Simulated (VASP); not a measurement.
# SiC (F-43m) in VASP: a series of runs

The runs below take SiC through single point, with PBE.

Program: VASP 6.6.1. These are calculated values, not measurements. Logs are shortened: lines on timing, memory, paths and dates and some standing lists are left out, and cuts for length are marked.

## (1) The cell of the first run

The structure is cubic, space group F-43m (No. 216). Conventional cell: a = 4.356 Å, b = 4.356 Å, c = 4.356 Å, α = 90.00°, β = 90.00°, γ = 90.00°. Si (site symmetry -43m) has 4 C at 1.89 Å within 2.5 Å. C (site symmetry -43m) has 4 Si at 1.89 Å within 2.5 Å.

## (2) Single point, PBE

File INCAR:

```
PREC = Accurate
ENCUT = 600
EDIFF = 1E-6
ISMEAR = 0
SIGMA = 0.01
LREAL = F
LASPH = T
NELM = 120
ALGO = Normal
ISIF = 2
LWAVE = F
LCHARG = F
GGA = PE
NBANDS = 11
GGA_COMPAT = F
```

File KPOINTS:

```
regular mesh
0
Gamma
  20 20 20
```

File POSCAR:

```
SiC
1.0
    0.0000000000      2.1780523510      2.1780523510
    2.1780523510      0.0000000000      2.1780523510
    2.1780523510      2.1780523510      0.0000000000
Si C
1 1
Direct
    0.0000000000      0.0000000000      0.0000000000
    0.2500000000      0.2500000000      0.2500000000
```

Potentials or basis: VASP PAW PBE potentials, release 64 (Si, C).

Command:

```sh
cat potpaw_PBE.64/Si/POTCAR potpaw_PBE.64/C/POTCAR > POTCAR
mpirun -np 1 vasp_std > vasp.out
```

OUTCAR:

```text
PREC = Accurate
   ENCUT = 600
   EDIFF = 1E-6
   ISMEAR = 0
   LREAL = F
   LASPH = T
   NELM = 120
   ISIF = 2
   GGA = PE

 ion  position               nearest neighbor table
   1  0.000  0.000  0.000-   2 1.89   2 1.89   2 1.89   2 1.89
   2  0.250  0.250  0.250-   1 1.89   1 1.89   1 1.89   1 1.89

  LATTYP: Found a face centered cubic cell.
 ALAT       =     4.3561047020

  Lattice vectors:

 A1 = (   0.0000000000,   2.1780523510,   2.1780523510)
 A2 = (   2.1780523510,   0.0000000000,   2.1780523510)
 A3 = (   2.1780523510,   2.1780523510,   0.0000000000)

Analysis of symmetry for initial positions (statically):
=====================================================================
 Subroutine PRICEL returns:
 Original cell was already a primitive cell.

 Routine SETGRP: Setting up the symmetry group for a
 face centered cubic supercell.

 Subroutine GETGRP returns: Found 24 space group operations
 (whereof 24 operations were pure point group operations)
 out of a pool of 48 trial point group operations.

The static configuration has the point symmetry T_d .

Analysis of symmetry for dynamics (positions and initial velocities):
=====================================================================
 Subroutine PRICEL returns:
 Original cell was already a primitive cell.

 Routine SETGRP: Setting up the symmetry group for a
 face centered cubic supercell.

 Subroutine GETGRP returns: Found 24 space group operations
 (whereof 24 operations were pure point group operations)
 out of a pool of 48 trial point group operations.

The dynamic configuration has the point symmetry T_d .

 Subroutine INISYM returns: Found 24 space group operations
 (whereof 24 operations are pure point group operations),
 and found     1 'primitive' translations

----------------------------------------------------------------------------------------

                                     Primitive cell

  volume of cell :      20.6650

  direct lattice vectors                    reciprocal lattice vectors
     0.000000000  2.178052351  2.178052351    -0.229562894  0.229562894  0.229562894
     2.178052351  0.000000000  2.178052351     0.229562894 -0.229562894  0.229562894
     2.178052351  2.178052351  0.000000000     0.229562894  0.229562894 -0.229562894

  length of vectors
     3.080231174  3.080231174  3.080231174     0.397614595  0.397614595  0.397614595

  position of ions in fractional coordinates (direct lattice)
     0.000000000  0.000000000  0.000000000
     0.250000000  0.250000000  0.250000000

  ion indices of the primitive-cell ions
   primitive index   ion index
                 1           1
                 2           2

----------------------------------------------------------------------------------------

 KPOINTS: regular mesh

Automatic generation of k-mesh.
 Grid dimensions read from file:
 generate k-points for:   20   20   20

 Generating k-lattice:

  Cartesian coordinates                     Fractional coordinates (reciprocal lattice)
    -0.011478145  0.011478145  0.011478145     0.050000000  0.000000000  0.000000000
     0.011478145 -0.011478145  0.011478145     0.000000000  0.050000000  0.000000000
     0.011478145  0.011478145 -0.011478145     0.000000000  0.000000000  0.050000000

  Length of vectors
     0.019880730  0.019880730  0.019880730

  Shift w.r.t. Gamma in fractional coordinates (k-lattice)
     0.000000000  0.000000000  0.000000000

 Subroutine IBZKPT returns following result:
 ===========================================

 Found    256 irreducible k-points:

 Following reciprocal coordinates:
            Coordinates               Weight
  0.000000  0.000000  0.000000      1.000000
  0.050000  0.000000  0.000000      8.000000
  0.100000  0.000000  0.000000      8.000000
  0.150000  0.000000  0.000000      8.000000
  0.200000  0.000000  0.000000      8.000000
  0.250000  0.000000  0.000000      8.000000
[... 16 lines left out ...]
 -0.400000  0.050000  0.000000     24.000000
 -0.350000  0.050000  0.000000     24.000000
 [... further k-points ...]
   k-points           NKPTS =    256   k-points in BZ     NKDIM =    256   number of bands    NBANDS=     11
   number of dos      NEDOS =    301   number of ions     NIONS =      2
   total plane-waves  NPLWV =  21952
   dimension x,y,z NGX =    28 NGY =   28 NGZ =   28
   dimension x,y,z NGXF=    56 NGYF=   56 NGZF=   56
   ions per type =               1   1
   NGX,Y,Z   is equivalent  to a cutoff of  15.11, 15.11, 15.11 a.u.
   NGXF,Y,Z  is equivalent  to a cutoff of  30.22, 30.22, 30.22 a.u.
 SYSTEM =  unknown system
   PREC   = accura    normal or accurate (medium, high low for compatibility)
   ISTART =      0    job   : 0-new  1-cont  2-samecut
   ICHARG =      2    charge: 1-file 2-atom 10-const
   ISPIN  =      1    spin polarized calculation?
   LNONCOLLINEAR =      F non collinear calculations
   LSORBIT =      F    spin-orbit coupling
   LASPH  =      T    aspherical Exc in radial PAW
   ENCUT  =  600.0 eV  44.10 Ry    6.64 a.u.   6.15  6.15  6.15*2*pi/ulx,y,z
   NELM   =    120;   NELMIN=  2; NELMDL= -5     # of ELM steps
   EDIFF  = 0.1E-05   stopping-criterion for ELM
   LREAL  =      F    real-space projection
   EDIFFG = 0.1E-04   stopping-criterion for IOM
   NSW    =      0    number of steps for IOM
   IBRION =     -1    ionic relax: 0-MD 1-quasi-New 2-CG
   NFREE  =      0    steps in history (QN), initial steepest desc. (CG)
   ISIF   =      2    stress and relaxation
   ISYM   =      2    0-nonsym 1-usesym 2-fastsym
   POTIM  = 0.5000    time-step for ionic-motion
   TEBEG  =    0.0;   TEEND  =   0.0 temperature during run
   PSTRESS=    0.0 pullay stress
   NELECT =       8.0000    total number of electrons
   NUPDOWN=      -1.0000    fix difference up-down
   EMIN   =  10.00;   EMAX   =-10.00  energy-range for DOS
   EFERMI =   0.00;   METHOD = LEGACY
   ISMEAR =     0;   SIGMA  =   0.01  broadening in eV -4-tet -1-fermi 0-gaus
   EFERMI_NEDOS =   21; number of points for ismear=-14 and -15
   IALGO  =     38    algorithm
   IMIX   =      4    mixing-type and parameters
     AMIX     =   0.40;   BMIX     =  1.00
     AMIX_MAG =   1.60;   BMIX_MAG =  1.00
  volume/ion in A,a.u.               =      10.33        69.73
  Fermi-wavevector in a.u.,A,eV,Ry     =   1.193145  2.254717 19.369182  1.423595
  Thomas-Fermi vector in A             =   2.329166
   LORBIT       =      0    0 simple, 1 ext, 2 COOP (PROOUT), +10 PAW based schemes
   GGA     = PE    functional components
   LHFCALC =     F    Hartree Fock is set to
   AEXX    =    0.0000 exact exchange contribution
   IVDW    =     0    specifies the selected vdW correction
   LEPSILON=     F    determine dielectric tensor
   LRPA    =     F    only Hartree local field effects (RPA)
 non-spin polarized calculation
 Gauss-broadening in eV      SIGMA  =   0.01
  energy-cutoff  :      600.00
  volume of cell :       20.66
 maximum number of plane-waves:       701
 NGX is ok and might be reduce to    28
   NGX = 13   NGY = 13   NGZ = 13

 number of electron       8.0000000 magnetization

 Free energy of the ion-electron system (eV)
  ---------------------------------------------------
  ext. energy  EPLUGINS =         0.00000000
  ---------------------------------------------------
  free energy    TOTEN  =       -15.05870463 eV

  energy without entropy =      -15.05870463  energy(sigma->0) =      -15.05870463

 E-fermi :   8.1960     XC(G=0): -11.3620

 val. band max:        8.1207259083   @ k =   0.0000   0.0000   0.0000
 cond. band min:       9.4769510479   @ k =   0.5000   0.5000   0.0000
 fundamental gap:      1.3562251396
 Fermi energy:         8.1960444737

 k-point     1 :       0.0000    0.0000    0.0000
  band No.  band energies     occupation
      1      -7.2926      2.00000
      2       8.1207      2.00000
      3       8.1207      2.00000
      4       8.1207      2.00000
      5      14.3695      0.00000
      6      15.4380      0.00000
      7      15.4380      0.00000
      8      15.4380      0.00000
      9      22.6359      0.00000
     10      22.6359      0.00000
     11      24.6221      0.00000

 k-point     2 :       0.0500    0.0000    0.0000
  band No.  band energies     occupation
      1      -7.2436      2.00000
      2       7.8428      2.00000
      3       8.0854      2.00000
      4       8.0854      2.00000
      5      14.4939      0.00000
      6      15.4683      0.00000
      7      15.5050      0.00000
      8      15.5050      0.00000
      9      22.2986      0.00000
     10      22.2986      0.00000
     11      24.6575      0.00000

 k-point     3 :       0.1000    0.0000    0.0000
  band No.  band energies     occupation
      1      -7.0970      2.00000
      2       7.1122      2.00000
      3       7.9870      2.00000
      4       7.9870      2.00000
      5      14.6291      0.00000
      6      15.6814      0.00000
      7      15.6814      0.00000
      8      15.7140      0.00000
      9      21.6884      0.00000
     10      21.6884      0.00000
     11      24.4165      0.00000

 k-point     4 :       0.1500    0.0000    0.0000
  band No.  band energies     occupation
      1      -6.8545      2.00000
      2       6.1155      2.00000
      3       7.8444      2.00000
      4       7.8444      2.00000
      5      14.5373      0.00000
      6      15.8949      0.00000
      7      15.8949      0.00000
      8      16.2705      0.00000
      9      21.2018      0.00000
     10      21.2018      0.00000
     11      23.9527      0.00000
[... 239 lines left out ...]
 k-point    22 :      -0.4500    0.0500    0.0000
  band No.  band energies     occupation
      1      -3.7886      2.00000
      2      -0.2420      2.00000
      3       6.8108      2.00000
      4       7.0558      2.00000
      5      13.7205      0.00000
      6      15.2130      0.00000
      7      15.4726      0.00000
      8      18.4335      0.00000
      9      24.1359      0.00000
     10      24.6003      0.00000
     11      25.4232      0.00000

 k-point    23 :      -0.4000    0.0500    0.0000
  band No.  band energies     occupation
      1      -4.2270      2.00000
      2       0.3789      2.00000
      3       6.8033      2.00000
      4       7.1578      2.00000
      5      13.7814      0.00000
      6      15.3636      0.00000
      7      15.5119      0.00000
      8      18.3940      0.00000
      9      23.4658      0.00000
     10      23.7855      0.00000
     11      25.0379      0.00000

 k-point    24 :      -0.3500    0.0500    0.0000
  band No.  band energies     occupation
      1      -4.7977      2.00000
      2       1.2837      2.00000
      3       6.8416      2.00000
      4       7.2914      2.00000
      5      13.8844      0.00000
      6      15.5865      0.00000
      7      15.6230      0.00000
      8      18.2716      0.00000
      9      22.3493      0.00000
     10      23.2479      0.00000
     11      24.3599      0.00000

 [... further k-points ...]
[... 5 lines left out ...]
  --------------------------------------------------------------------------------------
  -------------------------------------------------------------------------------------
  Total        0.4342657      0.4342657      0.4342657     -0.0000000     -0.0000000      0.0000000
  in kB       33.6690731     33.6690731     33.6690731     -0.0000000     -0.0000000      0.0000000
  external PRESSURE =      33.6690731 kB  Pullay stress =       0.0000000 kB

 VOLUME and BASIS-vectors are now :
 -----------------------------------------------------------------------------
  energy-cutoff  :      600.00
  volume of cell :       20.66
      direct lattice vectors                 reciprocal lattice vectors
     0.000000000  2.178052351  2.178052351    -0.229562894  0.229562894  0.229562894
     2.178052351  0.000000000  2.178052351     0.229562894 -0.229562894  0.229562894
     2.178052351  2.178052351  0.000000000     0.229562894  0.229562894 -0.229562894

 POSITION                                       TOTAL-FORCE (eV/Angst)
 -----------------------------------------------------------------------------------
      0.00000      0.00000      0.00000        -0.000000     -0.000000     -0.000000
      1.08903      1.08903      1.08903         0.000000      0.000000      0.000000
 -----------------------------------------------------------------------------------
    total drift:                               -0.000000     -0.000000     -0.000000

  FREE ENERGIE OF THE ION-ELECTRON SYSTEM (eV)
  ---------------------------------------------------
  free  energy   TOTEN  =       -15.0587046301 eV

  energy  without entropy=      -15.0587046301  energy(sigma->0) =      -15.05870463
```

Run time: 2.3 min. Hardware: 1 thread of Intel Xeon 8481C, shared host; peak memory 0.2 GiB.

What came out:

| Property | Result |
| --- | --- |
| Free energy | -15.0587 eV |
| Pressure | 3.4 GPa |
| Band gap on the k mesh | 1.36 eV (least direct gap 4.54 eV) |

Levels at points of the mesh, in eV from the valence-band top:
| k point | band 2 | band 3 | band 4 | band 5 | band 6 | band 7 |
| --- | --- | --- | --- | --- | --- | --- |
| (0.00, 0.00, 0.00) | 0.00 | 0.00 | 0.00 | 6.25 | 7.32 | 7.32 |
| (0.50, 0.00, 0.00) | -8.54 | -1.05 | -1.05 | 5.45 | 7.23 | 7.23 |
| (0.50, 0.50, 0.00) | -7.80 | -3.19 | -3.19 | 1.36 | 4.33 | 14.05 |

Caveat: the cell stands under pressure. A k mesh can miss the band edges.

## (3) Single point, PBE

File INCAR:

```
SYSTEM = SiC
  PREC = Accurate
  ENCUT = 600
  EDIFF = 1E-6
  ISMEAR = 0
  SIGMA = 0.01
  LREAL = .False.
  LASPH = .True.
  NELM = 120
  ALGO = Normal
  ISIF = 2
  LWAVE = .False.
  LCHARG = .False.
  GGA = PE
  NBANDS = 11
  GGA_COMPAT = .False.
```

File KPOINTS:

```
regular mesh
0
Gamma
  16 16 16
  0 0 0
```

POSCAR is that of step 2.

Potentials or basis: VASP PAW PBE potentials, release 64 (Si, C).

Command:

```sh
cat potpaw_PBE.64/Si/POTCAR potpaw_PBE.64/C/POTCAR > POTCAR
mpirun -np 1 vasp_std > vasp.out
```

It used 52 s of CPU time on 1 thread of Intel Xeon 8481C, on a shared host.

Results (log left out):

```
Free energy            : -15.0587 eV
Pressure               : 3.4 GPa
Band gap on the k mesh : 1.36 eV (least direct gap 4.54 eV)
```

Levels at points of the mesh, in eV from the valence-band top:
| k point | band 1 | band 2 | band 3 | band 4 | band 5 | band 6 | band 7 | band 8 | band 9 |
| --- | --- | --- | --- | --- | --- | --- | --- | --- | --- |
| (0.00, 0.00, 0.00) | -15.41 | 0.00 | 0.00 | 0.00 | 6.25 | 7.32 | 7.32 | 7.32 | 14.52 |
| (0.50, 0.00, 0.00) | -11.84 | -8.54 | -1.05 | -1.05 | 5.45 | 7.23 | 7.23 | 10.06 | 16.21 |
| (0.50, 0.50, 0.00) | -10.39 | -7.80 | -3.19 | -3.19 | 1.36 | 4.33 | 14.05 | 14.05 | 14.80 |

Caveat: the cell stands under pressure. A k mesh can miss the band edges.
